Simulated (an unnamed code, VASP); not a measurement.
**Two plane-wave programs on W**

INCAR

```
PREC     = Accurate       # precision mode
ENCUT    = 520            # plane-wave cutoff, eV
EDIFF    = 1E-7           # SCF threshold, eV
ISMEAR   = 0              # smearing method
SIGMA    = 0.15           # smearing width, eV
LREAL    = False          # projectors in reciprocal space
LASPH    = True           # aspherical terms in the spheres
NELM     = 80             # most SCF steps
ALGO     = Fast           # electronic algorithm
ISIF     = 2              # what is computed and relaxed
LWAVE    = False          # write WAVECAR
LCHARG   = False          # write CHGCAR
GGA      = PS             # functional
NBANDS   = 66             # bands
```

File KPOINTS:

```
Automatic mesh
0
Gamma
  8 8 8
```

The input POSCAR:

```
W
1.0
    5.4346068880      0.0000000000      0.0000000000
    0.0000000000      5.4346068880      0.0000000000
    0.0000000000      0.0000000000      4.6294799416
W
8
Direct
    0.0000000000      0.0000000000      0.0000000000
    0.5000000000      0.5000000000      0.5000000000
    0.0000000000      0.5000000000      0.2500000000
    0.0000000000      0.5000000000      0.7500000000
    0.2500000000      0.0000000000      0.5000000000
    0.7500000000      0.0000000000      0.5000000000
    0.5000000000      0.7500000000      0.0000000000
    0.5000000000      0.2500000000      0.0000000000
```

Input for the unnamed code:

```yaml
crystal:
  lattice:
    - [5.434606888, 0.0, 0.0]
    - [0.0, 5.434606888, 0.0]
    - [0.0, 0.0, 4.6294799416]
  atoms:
    - { symbol: W, position: [0.0, 0.0, 0.0] }
    - { symbol: W, position: [0.5, 0.5, 0.5] }
    - { symbol: W, position: [0.0, 0.5, 0.25] }
    - { symbol: W, position: [0.0, 0.5, 0.75] }
    - { symbol: W, position: [0.25, 0.0, 0.5] }
    - { symbol: W, position: [0.75, 0.0, 0.5] }
    - { symbol: W, position: [0.5, 0.75, 0.0] }
    - { symbol: W, position: [0.5, 0.25, 0.0] }
basis:
  ecutwfc: 420
kpoints:
  mp_grid: { grid: [8, 8, 8] }
hamiltonian:
  xc: pbesol
scf:
  occupations: { method: gaussian, width: 0.15 }
output:
  forces: true
  stress: true
  eigenvalues: true
```

Change from the starting cell: strain +0.080 along x and y, -0.080 along z, atoms carried along.

Alike in both runs: task single point; functional PBEsol; k mesh 8 × 8 × 8; occupations gaussian, width 0.15 eV; no spin polarisation.

|  | VASP | unnamed code |
| --- | --- | --- |
| version | VASP 6.6.1 | unnamed code |
| potentials or method | VASP PAW PBE potentials, release 64 (W_sv) | scalar-relativistic, plane waves, PAW |
| plane-wave cutoff (eV) | 520 | 420 |
| valence electrons in the cell | 112 | 112 |

VASP gave:

```
gap on the k mesh at the Fermi level (eV)                     : none
pressure (GPa)                                                : -11.5
traceless stress, the component that is largest in VASP (GPa) : 35.59
rms of the force components (eV/Å)                            : 0.088
```

**Question.** Which values does the unnamed code return?

**Answer.** gap on the k mesh at the Fermi level (eV): none; pressure (GPa): -12.3; traceless stress, the component that is largest in VASP (GPa): 34.68; rms of the force components (eV/Å): 0.084.

VASP's potentials were made for PBE, not for PBEsol. Atom by atom the forces differ by 0.004 eV/Å (rms over components). A gap of «none» marks a metal or a gap that the smearing closes.

Spin-orbit coupling is off throughout.

How long it took:

|  | unnamed code | VASP |
| --- | --- | --- |
| wall time | 14 s | not given |
| run on | 2 threads | 1 core |
| processor | Arm Neoverse V2 | Intel Xeon Platinum 8488C (Sapphire Rapids) |
| launch command | `dft run input.yaml --threads 2 --pin off --max-ram 5120MiB --backend cpu --events-out ev --progress --plain --runs-dir out` | `mpirun -np 1 vasp_std > vasp.out` |

Each run was timed once on a host shared with other jobs, which can slow it. A run may also have computed things that aren't shown. The unnamed code was a development build. These times show the scale of the cost.
